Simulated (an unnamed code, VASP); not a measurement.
# Two plane-wave programs on GaN

File POSCAR:

```
GaN
1.0
    0.0653231975      2.2468071623      2.2468071623
    2.2468071623      0.0653231975      2.2468071623
    2.2468071623      2.2468071623      0.0653231975
Ga N
1 1
Direct
    0.0023580667      0.0023580667      0.0023580667
    0.2476419333      0.2476419333      0.2476419333
```

The input INCAR.step1:

```
SYSTEM = GaN
  ALGO = Normal
  EDIFF = 1E-5
  ENCUT = 520
  GGA = PE
  ISIF = 2
  ISMEAR = 0
  LASPH = .True.
  LREAL = .False.
  LWAVE = .True.
  NBANDS = 16
  NELM = 80
  PREC = Accurate
  SIGMA = 0.01
```

INCAR.step2

```
SYSTEM = GaN
  ALGO = Normal
  EDIFF = 1E-6
  ENCUT = 520
  GGA = PE
  HFSCREEN = 0.2079
  ISIF = 2
  ISMEAR = 0
  ISTART = 1
  LASPH = .True.
  LCHARG = .True.
  LELF = .True.
  LHFCALC = .True.
  LREAL = .False.
  LVHAR = .True.
  LWAVE = .False.
  NBANDS = 16
  NELM = 80
  PREC = Accurate
  PRECFOCK = Normal
  SIGMA = 0.01
```

KPOINTS

```
k-points
0
Gamma
  6 6 6
  0 0 0
```

Input for the unnamed code:

```yaml
crystal:
  lattice:
    - [0.0653231975, 2.2468071623, 2.2468071623]
    - [2.2468071623, 0.0653231975, 2.2468071623]
    - [2.2468071623, 2.2468071623, 0.0653231975]
  atoms:
    - { symbol: Ga, position: [0.0023580667, 0.0023580667, 0.0023580667] }
    - { symbol: "N", position: [0.2476419333, 0.2476419333, 0.2476419333] }
kpoints:
  mp_grid: { grid: [6, 6, 6] }
  band_path:
    path:
      - [0.0, 0.0, 0.0]
      - [-0.5, -0.5, 0.0]
      - [-0.375, -0.375, 0.25]
      - [-0.375, 0.0, 0.375]
      - [0.0, 0.0, 0.5]
      - [-0.5, -0.25, 0.25]
    npoints: 1
hamiltonian:
  xc: hse06
scf:
  occupations: { method: fixed }
  n_extra_bands: 4
output:
  forces: true
  stress: true
  eigenvalues: true
```

Change from the starting cell: epitaxial_111 strain -3.0%.

Alike in both runs: task single point; functional HSE06; k mesh 6 × 6 × 6; no spin polarisation.

```csv
,VASP,unnamed code
version,VASP 6.6.1,unnamed code
potentials or method,"VASP PAW PBE potentials, release 64 (Ga_d, N)","plane waves, PAW"
plane-wave cutoff (eV),520,420
occupations,"gaussian, width 0.01 eV",fixed
valence electrons in the cell,18,18
```

```tsv
	VASP	unnamed code	unnamed code less VASP
gap on the k mesh at the Fermi level (eV)	3.20	3.18	-0.020
pressure (GPa)	10.2	10.3	+0.15
traceless stress, the component that is largest in VASP (GPa)	-5.23	-5.19	+0.036
rms of the force components (eV/Å)	0.006	0.002	-0.0040
```

Atom by atom the forces differ by 0.004 eV/Å (rms over components). The unnamed code's warnings: stress exchange threshold loose, stress scf threshold loose.

Time and hardware:

- unnamed code: 15 s of wall time on 1 NVIDIA H100 GPU, with 2 threads of an AMD EPYC 7R13 (Zen 3).

Each run was timed once on a shared host, so it is rough. A time includes anything else that the run computed. The unnamed code was a development build.
